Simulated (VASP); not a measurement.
Input of a VASP 6.6.1 run:

The input INCAR:

```
PREC     = Accurate       # precision mode
ENCUT    = 520            # plane-wave cutoff, eV
EDIFF    = 1E-6           # SCF threshold, eV
ISMEAR   = 0              # smearing method
SIGMA    = 0.15           # smearing width, eV
LREAL    = False          # projectors in reciprocal space
LASPH    = True           # aspherical terms in the spheres
NELM     = 60             # most SCF steps
ALGO     = Normal         # electronic algorithm
ISIF     = 2              # what is computed and relaxed
LWAVE    = False          # write WAVECAR
LCHARG   = False          # write CHGCAR
GGA      = PE             # functional
NBANDS   = 16             # bands
```

The input KPOINTS:

```
regular mesh
0
Gamma
  14 14 14
```

Contents of POSCAR:

```
CoSi2
1.0
    0.0000000000      2.7833407038      2.7833407038
    2.7833407038      0.0000000000      2.7833407038
    2.7833407038      2.7833407038      0.0000000000
Co Si
1 2
Direct
    0.0000000000      0.0000000000      0.0000000000
    0.2500000000      0.2500000000      0.2500000000
    0.7500000000      0.7500000000      0.7500000000
```

Potentials or basis: VASP PAW PBE potentials, release 64 (Co, Si).

Launch:

```bash
$ cat potpaw_PBE.64/Co/POTCAR potpaw_PBE.64/Si/POTCAR > POTCAR
$ mpirun -np 1 vasp_std > vasp.out
```

Q: Predict the band gap on the k mesh.

A: Zero (an odd number of electrons rules out a gap without spin polarisation).

Q: Estimate the pressure.

A: -15.4 GPa.

Caveat: the cell stands under tension; the run has no spin polarisation. Spin polarisation is off, so any magnetic state and its effect on volume and gap are missing.

Time and hardware: the PBE single point behind this (3 atoms in its input) took 31 s of wall time on one MPI rank of Intel Xeon 6975P-C (Granite Rapids). The host was shared with other jobs, which can slow a run.
